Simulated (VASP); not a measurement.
# GaP (I-4m2) in VASP: further runs

GaP is run at these levels: r2SCAN; tasks: single point.

Everything below comes from runs of VASP 6.6.1. Logs are shortened: lines on timing, memory, paths and dates and some standing lists are left out, and cuts for length are marked.

## Step 1: The cell of the first run

It takes space group I-4m2 (No. 119, tetragonal). The conventional cell has a = 4.047 Å, b = 4.047 Å, c = 5.178 Å, α = 90.00°, β = 90.00°, γ = 90.00°. Ga (site symmetry -4m2) has 4 P at 2.40 Å within 3.2 Å. P (site symmetry -4m2) has 4 Ga at 2.40 Å within 3.2 Å.

## Step 2: Single point, r2SCAN (strain +0.050 along x and y, -0.050 along z)

Input file POSCAR:

```
GaP
1.0
    0.0000000000      2.8615125000      2.5889875000
    2.8615125000      0.0000000000      2.5889875000
    2.8615125000      2.8615125000      0.0000000000
Ga P
1 1
Direct
    0.0000000000      0.0000000000      0.0000000000
    0.7500000000      0.7500000000      0.7500000000
```

Input file INCAR.step1:

```
SYSTEM = GaP
PREC = Accurate ; ENCUT = 520
ISMEAR = 0 ; SIGMA = 0.05
LREAL = .FALSE. ; LASPH = .TRUE.
NELM = 60 ; NBANDS = 16
GGA = PE ; ALGO = Normal
EDIFF = 1E-4 ; LWAVE = .TRUE.
LCHARG = .FALSE.
```

Input file INCAR.step2:

```
SYSTEM = GaP
PREC = Accurate ; ENCUT = 520
EDIFF = 1E-7 ; ISMEAR = 0
SIGMA = 0.05 ; LREAL = .FALSE.
LASPH = .TRUE. ; NELM = 60
ALGO = Normal ; ISIF = 2
LWAVE = .FALSE. ; LCHARG = .FALSE.
METAGGA = R2SCAN ; LMIXTAU = .TRUE.
NBANDS = 16 ; ISTART = 1
```

Input file KPOINTS:

```
Automatic mesh
0
G
  8 8 8
  0 0 0
```

Potentials or basis: VASP PAW PBE potentials, release 64 (Ga_d, P).

Launch:

```sh
$ cat potpaw_PBE.64/Ga_d/POTCAR potpaw_PBE.64/P/POTCAR > POTCAR
$ cp INCAR.step1 INCAR
$ mpirun -np 1 vasp_std > vasp.out
$ cp INCAR.step2 INCAR
$ mpirun -np 1 vasp_std > vasp.out
```

OUTCAR:

```text
SYSTEM = GaP
   PREC = Accurate
   ENCUT = 520
   EDIFF = 1E-7
   ISMEAR = 0
   LREAL = .FALSE.
   LASPH = .TRUE.
   NELM = 60
   ISIF = 2
   METAGGA = R2SCAN
   ISTART = 1

 ion  position               nearest neighbor table
   1  0.000  0.000  0.000-   2 2.40   2 2.40   2 2.40   2 2.40
   2  0.750  0.750  0.750-   1 2.40   1 2.40   1 2.40   1 2.40

  LATTYP: Found a body centered tetragonal cell.
 ALAT       =     4.0467897864
 C/A-ratio  =     1.2795265564

  Lattice vectors:

 A1 = (   0.0000000000,  -2.8615125000,  -2.5889875000)
 A2 = (   0.0000000000,   2.8615125000,  -2.5889875000)
 A3 = (   2.8615125000,   0.0000000000,   2.5889875000)

Analysis of symmetry for initial positions (statically):
=====================================================================
 Subroutine PRICEL returns:
 Original cell was already a primitive cell.

 Routine SETGRP: Setting up the symmetry group for a
 body centered tetragonal supercell.

 Subroutine GETGRP returns: Found  8 space group operations
 (whereof  8 operations were pure point group operations)
 out of a pool of 16 trial point group operations.

The static configuration has the point symmetry D_2d.

Analysis of symmetry for dynamics (positions and initial velocities):
=====================================================================
 Subroutine PRICEL returns:
 Original cell was already a primitive cell.

 Routine SETGRP: Setting up the symmetry group for a
 body centered tetragonal supercell.

 Subroutine GETGRP returns: Found  8 space group operations
 (whereof  8 operations were pure point group operations)
 out of a pool of 16 trial point group operations.

The dynamic configuration has the point symmetry D_2d.

 Subroutine INISYM returns: Found  8 space group operations
 (whereof  8 operations are pure point group operations),
 and found     1 'primitive' translations

----------------------------------------------------------------------------------------

                                     Primitive cell

  volume of cell :      42.3986

  direct lattice vectors                    reciprocal lattice vectors
     0.000000000  2.861512500  2.588987500    -0.174732768  0.174732768  0.193125691
     2.861512500  0.000000000  2.588987500     0.174732768 -0.174732768  0.193125691
     2.861512500  2.861512500  0.000000000     0.174732768  0.174732768 -0.193125691

  length of vectors
     3.858900110  3.858900110  4.046789786     0.313624956  0.313624956  0.313624956

  position of ions in fractional coordinates (direct lattice)
     0.000000000  0.000000000  0.000000000
     0.750000000  0.750000000  0.750000000

  ion indices of the primitive-cell ions
   primitive index   ion index
                 1           1
                 2           2

----------------------------------------------------------------------------------------

 KPOINTS: Automatic mesh

Automatic generation of k-mesh.
 Grid dimensions read from file:
 generate k-points for:    8    8    8

 Generating k-lattice:

  Cartesian coordinates                     Fractional coordinates (reciprocal lattice)
    -0.021841596  0.021841596  0.024140711     0.125000000  0.000000000  0.000000000
     0.021841596 -0.021841596  0.024140711     0.000000000  0.125000000  0.000000000
     0.021841596  0.021841596 -0.024140711     0.000000000  0.000000000  0.125000000

  Length of vectors
     0.039203119  0.039203119  0.039203119

  Shift w.r.t. Gamma in fractional coordinates (k-lattice)
     0.000000000  0.000000000  0.000000000

 Subroutine IBZKPT returns following result:
 ===========================================

 Found     59 irreducible k-points:

 Following reciprocal coordinates:
            Coordinates               Weight
  0.000000  0.000000  0.000000      1.000000
  0.125000  0.000000  0.000000      8.000000
  0.250000  0.000000  0.000000      8.000000
  0.375000  0.000000  0.000000      8.000000
  0.500000  0.000000  0.000000      4.000000
  0.125000  0.125000  0.000000      2.000000
[... 16 lines left out ...]
  0.250000  0.000000  0.125000     16.000000
  0.375000  0.000000  0.125000     16.000000
 [... further k-points ...]
   k-points           NKPTS =     59   k-points in BZ     NKDIM =     59   number of bands    NBANDS=     16
   number of dos      NEDOS =    301   number of ions     NIONS =      2
   total plane-waves  NPLWV =  27000
   dimension x,y,z NGX =    30 NGY =   30 NGZ =   30
   dimension x,y,z NGXF=    60 NGYF=   60 NGZF=   60
   ions per type =               1   1
   NGX,Y,Z   is equivalent  to a cutoff of  12.92, 12.92, 12.32 a.u.
   NGXF,Y,Z  is equivalent  to a cutoff of  25.85, 25.85, 24.65 a.u.
 SYSTEM =  GaP
   PREC   = accura    normal or accurate (medium, high low for compatibility)
   ISTART =      1    job   : 0-new  1-cont  2-samecut
   ICHARG =      0    charge: 1-file 2-atom 10-const
   ISPIN  =      1    spin polarized calculation?
   LNONCOLLINEAR =      F non collinear calculations
   LSORBIT =      F    spin-orbit coupling
   LASPH  =      T    aspherical Exc in radial PAW
   ENCUT  =  520.0 eV  38.22 Ry    6.18 a.u.   7.17  7.17  7.52*2*pi/ulx,y,z
   NELM   =     60;   NELMIN=  2; NELMDL=  0     # of ELM steps
   EDIFF  = 0.1E-06   stopping-criterion for ELM
   LREAL  =      F    real-space projection
   EDIFFG = 0.1E-05   stopping-criterion for IOM
   NSW    =      0    number of steps for IOM
   IBRION =     -1    ionic relax: 0-MD 1-quasi-New 2-CG
   NFREE  =      0    steps in history (QN), initial steepest desc. (CG)
   ISIF   =      2    stress and relaxation
   ISYM   =      2    0-nonsym 1-usesym 2-fastsym
   POTIM  = 0.5000    time-step for ionic-motion
   TEBEG  =    0.0;   TEEND  =   0.0 temperature during run
   PSTRESS=    0.0 pullay stress
   NELECT =      18.0000    total number of electrons
   NUPDOWN=      -1.0000    fix difference up-down
   EMIN   =  10.00;   EMAX   =-10.00  energy-range for DOS
   EFERMI =   0.00;   METHOD = LEGACY
   ISMEAR =     0;   SIGMA  =   0.05  broadening in eV -4-tet -1-fermi 0-gaus
   EFERMI_NEDOS =   21; number of points for ismear=-14 and -15
   IALGO  =     38    algorithm
   IMIX   =      4    mixing-type and parameters
     AMIX     =   0.40;   BMIX     =  1.00
     AMIX_MAG =   1.60;   BMIX_MAG =  1.00
  volume/ion in A,a.u.               =      21.20       143.06
  Fermi-wavevector in a.u.,A,eV,Ry     =   1.230406  2.325131 20.597859  1.513900
  Thomas-Fermi vector in A             =   2.365256
   LORBIT       =      0    0 simple, 1 ext, 2 COOP (PROOUT), +10 PAW based schemes
   METAGGA = R2SCAN    functional components
   LHFCALC =     F    Hartree Fock is set to
   AEXX    =    0.0000 exact exchange contribution
   IVDW    =     0    specifies the selected vdW correction
   LEPSILON=     F    determine dielectric tensor
   LRPA    =     F    only Hartree local field effects (RPA)
 non-spin polarized calculation
 Gauss-broadening in eV      SIGMA  =   0.05
  energy-cutoff  :      520.00
  volume of cell :       42.40
 maximum number of plane-waves:      1170
 NGX is ok and might be reduce to    30

 number of electron      18.0000004 magnetization

 Free energy of the ion-electron system (eV)
  ---------------------------------------------------
  ext. energy  EPLUGINS =         0.00000000
  ---------------------------------------------------
  free energy    TOTEN  =       -21.37630962 eV

  energy without entropy =      -21.37630962  energy(sigma->0) =      -21.37630962

 E-fermi :   4.5235     XC(G=0): -10.3326

 val. band max:        4.3252847224   @ k =   0.0000   0.0000   0.0000
 cond. band min:       5.3509324082   @ k =   0.3750   0.3750   0.0000
 fundamental gap:      1.0256476858
 Fermi energy:         4.5234515904

 k-point     1 :       0.0000    0.0000    0.0000
  band No.  band energies     occupation
      1     -10.9391      2.00000
      2     -10.9391      2.00000
      3     -10.9116      2.00000
      4     -10.8466      2.00000
      5     -10.8240      2.00000
      6      -8.6502      2.00000
[... 8 lines left out ...]
     15      13.3477      0.00000
     16      14.8463      0.00000

 k-point     2 :       0.1250    0.0000    0.0000
  band No.  band energies     occupation
      1     -10.9468      2.00000
      2     -10.9347      2.00000
      3     -10.9127      2.00000
      4     -10.8470      2.00000
      5     -10.8231      2.00000
      6      -8.4498      2.00000
[... 8 lines left out ...]
     15      13.7358      0.00000
     16      14.4197      0.00000

 k-point     3 :       0.2500    0.0000    0.0000
  band No.  band energies     occupation
      1     -10.9712      2.00000
      2     -10.9253      2.00000
      3     -10.9075      2.00000
      4     -10.8471      2.00000
      5     -10.8195      2.00000
      6      -7.8839      2.00000
[... 8 lines left out ...]
     15      13.3642      0.00000
     16      14.9260      0.00000

 k-point     4 :       0.3750    0.0000    0.0000
  band No.  band energies     occupation
      1     -10.9956      2.00000
      2     -10.9179      2.00000
      3     -10.9015      2.00000
      4     -10.8457      2.00000
      5     -10.8138      2.00000
      6      -7.1049      2.00000
[... 8 lines left out ...]
     15      14.9219      0.00000
     16      15.0562      0.00000

 k-point     5 :       0.5000    0.0000    0.0000
  band No.  band energies     occupation
      1     -11.0054      2.00000
      2     -10.9155      2.00000
      3     -10.8994      2.00000
      4     -10.8445      2.00000
      5     -10.8107      2.00000
      6      -6.6402      2.00000
[... 8 lines left out ...]
     15      15.5791      0.00000
     16      16.6944      0.00000

 k-point     6 :       0.1250    0.1250    0.0000
  band No.  band energies     occupation
      1     -10.9356      2.00000
      2     -10.9304      2.00000
      3     -10.9304      2.00000
      4     -10.8514      2.00000
      5     -10.8200      2.00000
      6      -8.3514      2.00000
[... 8 lines left out ...]
     15      13.6480      0.00000
     16      14.8816      0.00000

 k-point     7 :       0.2500    0.1250    0.0000
  band No.  band energies     occupation
      1     -10.9654      2.00000
      2     -10.9204      2.00000
      3     -10.9166      2.00000
      4     -10.8553      2.00000
      5     -10.8154      2.00000
      6      -7.8788      2.00000
[... 8 lines left out ...]
     15      14.0652      0.00000
     16      15.6576      0.00000

 k-point     8 :       0.3750    0.1250    0.0000
  band No.  band energies     occupation
      1     -10.9926      2.00000
      2     -10.9120      2.00000
      3     -10.9051      2.00000
      4     -10.8555      2.00000
      5     -10.8105      2.00000
      6      -7.1406      2.00000
[... 8 lines left out ...]
     15      15.5377      0.00000
     16      15.5910      0.00000

 k-point     9 :       0.5000    0.1250    0.0000
  band No.  band energies     occupation
      1     -11.0063      2.00000
      2     -10.9090      2.00000
      3     -10.8993      2.00000
      4     -10.8510      2.00000
      5     -10.8095      2.00000
      6      -6.5235      2.00000
[... 8 lines left out ...]
     15      16.5746      0.00000
     16      16.8103      0.00000
[... 172 lines left out ...]
 k-point    19 :       0.5000    0.3750    0.0000
  band No.  band energies     occupation
      1     -11.0313      2.00000
      2     -10.8840      2.00000
      3     -10.8805      2.00000
      4     -10.8766      2.00000
      5     -10.7995      2.00000
      6      -5.7474      2.00000
[... 8 lines left out ...]
     15      16.4491      0.00000
     16      17.8058      0.00000

 k-point    20 :      -0.3750    0.3750    0.0000
  band No.  band energies     occupation
      1     -11.0245      2.00000
      2     -10.8883      2.00000
      3     -10.8846      2.00000
      4     -10.8689      2.00000
      5     -10.8049      2.00000
      6      -5.6907      2.00000
[... 8 lines left out ...]
     15      14.7376      0.00000
     16      19.6326      0.00000

 k-point    21 :       0.5000    0.5000    0.0000
  band No.  band energies     occupation
      1     -11.0391      2.00000
      2     -10.8845      2.00000
      3     -10.8756      2.00000
      4     -10.8755      2.00000
      5     -10.7964      2.00000
      6      -5.5009      2.00000
[... 8 lines left out ...]
     15      16.7484      0.00000
     16      17.4330      0.00000

 k-point    22 :       0.1250    0.0000    0.1250
  band No.  band energies     occupation
      1     -10.9581      2.00000
      2     -10.9296      2.00000
      3     -10.9055      2.00000
      4     -10.8457      2.00000
      5     -10.8245      2.00000
      6      -8.3991      2.00000
[... 8 lines left out ...]
     15      14.1583      0.00000
     16      14.7429      0.00000

 k-point    23 :       0.2500    0.0000    0.1250
  band No.  band energies     occupation
      1     -10.9769      2.00000
      2     -10.9201      2.00000
      3     -10.9006      2.00000
      4     -10.8458      2.00000
      5     -10.8233      2.00000
      6      -7.9669      2.00000
[... 8 lines left out ...]
     15      14.3102      0.00000
     16      15.7811      0.00000

 k-point    24 :       0.3750    0.0000    0.1250
  band No.  band energies     occupation
      1     -10.9962      2.00000
      2     -10.9133      2.00000
      3     -10.8966      2.00000
      4     -10.8453      2.00000
      5     -10.8191      2.00000
      6      -7.2465      2.00000
[... 8 lines left out ...]
     15      14.8439      0.00000
     16      15.9272      0.00000

 [... further k-points ...]

------------------------ aborting loop because EDIFF is reached ----------------------------------------

  FORCE on cell =-STRESS in cart. coord.  units (eV):
  Direction    XX          YY          ZZ          XY          YZ          ZX
  --------------------------------------------------------------------------------------
  -------------------------------------------------------------------------------------
  Total       -1.6199189     -1.6199189      0.1619863      0.0000000     -0.0000000      0.0000000
  in kB      -61.2142601    -61.2142601      6.1212151      0.0000000     -0.0000000      0.0000000
  external PRESSURE =     -38.7691017 kB  Pullay stress =       0.0000000 kB

 VOLUME and BASIS-vectors are now :
 -----------------------------------------------------------------------------
  energy-cutoff  :      520.00
  volume of cell :       42.40
      direct lattice vectors                 reciprocal lattice vectors
     0.000000000  2.861512500  2.588987500    -0.174732768  0.174732768  0.193125691
     2.861512500  0.000000000  2.588987500     0.174732768 -0.174732768  0.193125691
     2.861512500  2.861512500  0.000000000     0.174732768  0.174732768 -0.193125691

 POSITION                                       TOTAL-FORCE (eV/Angst)
 -----------------------------------------------------------------------------------
      0.00000      0.00000      0.00000         0.000000      0.000000     -0.000000
      4.29227      4.29227      3.88348        -0.000000     -0.000000      0.000000
 -----------------------------------------------------------------------------------
    total drift:                                0.000019      0.000019     -0.000049

  FREE ENERGIE OF THE ION-ELECTRON SYSTEM (eV)
  ---------------------------------------------------
  free  energy   TOTEN  =       -21.3763096195 eV

  energy  without entropy=      -21.3763096195  energy(sigma->0) =      -21.37630962
```

It took 2.1 min on 1 thread of Intel Xeon Platinum 8488C (Sapphire Rapids), shared host; peak memory 0.19 GiB.

Results:

| Property | Result |
| --- | --- |
| Free energy | -21.3763 eV |
| Pressure | -3.9 GPa |
| Band gap on the k mesh | 1.03 eV (least direct gap 1.55 eV) |

Levels at points of the mesh, in eV from the valence-band top:
```tsv
k point	band 6	band 7	band 8	band 9	band 10	band 11	band 12	band 13
(0.00, 0.00, 0.00)	-12.98	-0.49	-0.49	0.00	1.55	3.78	4.03	4.03
(0.50, 0.00, 0.00)	-10.97	-6.88	-1.79	-1.04	1.39	4.40	5.33	8.51
(0.50, 0.50, 0.00)	-9.83	-6.61	-3.38	-3.38	1.17	1.28	10.60	10.60
(0.50, 0.00, 0.50)	-10.24	-7.25	-2.72	-2.65	1.94	2.17	10.12	10.16
```

Caveat: the cell differs from its parent crystal (strain +0.050 along x and y, -0.050 along z); the stress differs along the axes, from -6 to 1 GPa; the PAW data sets were made with another functional, which shifts forces and pressure a little.

(Continued in part 2 of 2.)
